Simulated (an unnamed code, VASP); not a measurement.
# Two plane-wave programs on InP

INCAR

```
  PREC = Accurate
  ENCUT = 500
  EDIFF = 1E-6
  ISMEAR = 1
  SIGMA = 0.1
  LREAL = False
  LASPH = True
  NELM = 120
  ALGO = Normal
  ISIF = 2
  LWAVE = False
  LCHARG = False
  GGA = PE
  NBANDS = 16
  GGA_COMPAT = False
```

File KPOINTS:

```
Automatic mesh
0
Gamma
  3 3 3
```

File POSCAR:

```
InP
1.0
    0.0000000000      2.9305000000      2.9305000000
    2.9305000000      0.0000000000      2.9305000000
    2.9305000000      2.9305000000      0.0000000000
In P
1 1
Direct
    0.0004768210      0.0002491924     -0.0009063897
    0.2482324512      0.2490762578      0.2533599359
```

Input for the unnamed code:

```yaml
crystal:
  lattice:
    - [0.0, 2.9305, 2.9305]
    - [2.9305, 0.0, 2.9305]
    - [2.9305, 2.9305, 0.0]
  atoms:
    - { symbol: In, position: [0.00047682101315700245, 0.00024919237484553707, -0.0009063897183617229] }
    - { symbol: P, position: [0.24823245122461401, 0.24907625783084206, 0.2533599358931465] }
basis:
  ecutwfc: 550.0
kpoints:
  mp_grid:
    grid: [3, 3, 3]
hamiltonian:
  xc: pbe
  pseudopotentials:
    kind: paw
scf:
  occupations:
    method: methfessel_paxton
output:
  forces: true
```

Alike in both runs: task single point; functional PBE; k mesh 3 × 3 × 3; no spin polarisation.

|  | VASP | unnamed code |
| --- | --- | --- |
| version | VASP 6.6.1 | unnamed code |
| potentials or method | VASP PAW PBE potentials, release 64 (In_d, P), cutoff 500 eV | plane waves, PAW |
| occupations | methfessel-paxton of order 1, width 0.1 eV | methfessel-paxton of order 1 |
| valence electrons in the cell | 18 | 18 |

VASP gave:

```
rms of the force components (eV/Å) : 0.068
```

Problem. Which values does the unnamed code return?

Solution. rms of the force components (eV/Å): 0.074.

Atom by atom the forces differ by 0.006 eV/Å (rms over components).

The k mesh is coarse, so the values compare programs but aren't converged.
